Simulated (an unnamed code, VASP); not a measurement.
CoO: VASP beside the unnamed code

```
CELL_PARAMETERS angstrom
-1.44061 1.44061 2.03701
1.44061 -1.44061 2.03701
1.44061 1.44061 -2.03701
ATOMIC_POSITIONS crystal
Co 0.00000 0.00000 0.00000
O 0.50000 0.50000 0.00000
```

Alike in both runs: functional LDA; k mesh 20 × 20 × 20; occupations gaussian, width 0.1 eV; collinear spin.

The unnamed code relaxed the structure, and its values are those at the end. VASP's run is a single point on that final structure, the one shown.

```csv
,VASP,unnamed code
version,VASP 6.6.1,unnamed code
potentials or method,"VASP PAW LDA potentials, release 64 (Co_sv, O)","scalar-relativistic, plane waves, PAW"
plane-wave cutoff (eV),700,420
valence electrons in the cell,23,23
```

```tsv
	VASP	unnamed code	unnamed code less VASP
gap on the k mesh at the Fermi level (eV)	none	none	-
pressure (GPa)	-2.7	0.0	+2.66
net moment per atom (μB)	1.00	1.08	+0.079
size of the moment on the site where the two differ most (μB)	1.77	1.85	+0.084
```

LDA's correlation is that of Perdew and Zunger in VASP and of Perdew and Wang (1992) in the unnamed code. Site moments also hang on the region over which each program counts them. A gap of «none» marks a metal or a gap that the smearing closes.

How long it took:

- unnamed code: 14 min of wall time on 1 thread of an Intel Xeon at 2.5 GHz (Skylake/Cascade Lake), started by `dft run input.yaml --threads 1 --pin off --max-ram 2560MiB --backend cpu --events-out ev --progress --plain --runs-dir out`.

Each time is that of a single run on a shared host, so it is rough. The unnamed code's time covers its whole relaxation, of 9 steps. The unnamed code was a development build.
